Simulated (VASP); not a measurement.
Input of a VASP 6.6.1 run:

The input INCAR:

```
PREC = Accurate
ENCUT = 520
EDIFF = 1E-7
ISMEAR = -1
SIGMA = 0.039
LREAL = Auto
LASPH = True
NELM = 80
ALGO = Normal
ISIF = 2
LWAVE = False
LCHARG = False
GGA = PE
NBANDS = 86
```

KPOINTS

```
Automatic mesh
0
Gamma
  2 2 2
```

Contents of POSCAR:

```
InAs
1.0
    7.0730821581      0.0000000000      0.0000000000
    0.0000000000      7.0730821581      0.0000000000
    0.0000000000      0.0000000000      7.0730821581
In As
8 8
Direct
   -0.0010453717      0.0031553430      0.0035669033
   -0.0094425596     -0.0072778739      0.5028023032
   -0.0163307873      0.5101698127     -0.0020043596
   -0.0048038464      0.4975245475      0.5017412382
    0.5232792321     -0.0055008551      0.0071987005
    0.5112452986      0.0034021943      0.4921991463
    0.5002737026      0.4964366201     -0.0016541586
    0.5068761991      0.4994266885      0.4942228751
    0.2532850545      0.2453815693      0.2471468535
    0.2542232594      0.2531670013      0.7498271449
    0.2380559086      0.7523351039      0.2593261267
    0.2581242461      0.7554452049      0.7473197514
    0.7391026830      0.2438333051      0.2589516082
    0.7335116268      0.2479981090      0.7422666502
    0.7570785805      0.7551925569      0.2489046445
    0.7512138105      0.7507288734      0.7492110061
```

Potentials or basis: VASP PAW PBE potentials, release 64 (In_d, As).

Launch:

```sh
$ cat potpaw_PBE.64/In_d/POTCAR potpaw_PBE.64/As/POTCAR > POTCAR
$ mpirun -np 1 vasp_std > vasp.out
```

**Question.** Estimate the band gap on the k mesh.

**Answer.** Zero (band 72 reaches 7.90 eV, above the bottom of band 73 at 6.94 eV).

**Question.** What does it give for the pressure?

**Answer.** 2.7 GPa.

Forces on the atoms (eV/Å):
```
In   0.243  0.163 -0.137
In   0.284  0.190  0.097
In   0.275 -0.229  0.015
In   0.182 -0.135 -0.007
In  -0.498 -0.056 -0.207
In  -0.503 -0.226  0.218
In  -0.208  0.100  0.087
In  -0.223  0.225 -0.015
As  -0.009 -0.061 -0.047
As  -0.011 -0.065 -0.060
As   0.109 -0.059  0.128
As   0.241  0.160 -0.017
As   0.220  0.183  0.016
As   0.046 -0.085  0.037
As  -0.164 -0.092  0.035
As   0.016 -0.012 -0.141
```

Caveat: the k points lie up to 0.44 Å⁻¹ apart; spin-orbit coupling is left out, which moves the levels of the heavy elements.

The PBE single point behind this (16 atoms in its input) needed 7.6 min of wall time on one MPI rank of Intel Xeon Platinum 8259CL (Skylake/Cascade Lake). The host was shared with other jobs, which can slow a run.
